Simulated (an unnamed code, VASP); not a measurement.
**AlC2: VASP beside the unnamed code**

```
Al C
1.0
    -1.32572    1.32572    3.56553
     1.32572   -1.32572    3.56553
     1.32572    1.32572   -3.56553
Al C
1 2
Cartesian
  0.0000 0.0000 0.0000
  0.0000 0.0000 2.0646
  0.0000 0.0000 5.0665
```

Alike in both runs: functional PBE; k mesh 24 × 24 × 24; occupations gaussian, width 0.1 eV; no spin polarisation.

The unnamed code relaxed the structure, and its values are those at the end. VASP's run is a single point on that final structure, the one shown.

|  | VASP | unnamed code |
| --- | --- | --- |
| version | VASP 6.6.1 | unnamed code |
| potentials or method | VASP PAW PBE potentials, release 64 (Al, C) | scalar-relativistic, plane waves, PAW |
| plane-wave cutoff (eV) | 520 | 420 |
| valence electrons in the cell | 11 | 11 |

```tsv
	VASP	unnamed code	unnamed code less VASP
gap on the k mesh at the Fermi level (eV)	none	none	-
pressure (GPa)	0.0	0.0	-0.06
```

A gap of «none» marks a metal or a gap that the smearing closes. The functional is the same, so the differences come from potentials, cutoffs and numerics.

How long it took:

|  | VASP | unnamed code |
| --- | --- | --- |
| wall time | not given | 145 s |
| run on | 1 core | 1 thread |
| processor | Intel Xeon 8259CL | Arm Neoverse V1 |
| launch command | `mpirun -np 1 vasp_std > vasp.out` | `dft run input.yaml --threads 1 --pin off --max-ram 2560MiB --backend cpu --events-out ev --progress --plain --runs-dir out` |

Each run was timed once on a host shared with other jobs, which can slow it. The unnamed code's time covers its whole relaxation, of 7 steps. The unnamed code was a development build. These times show the scale of the cost.
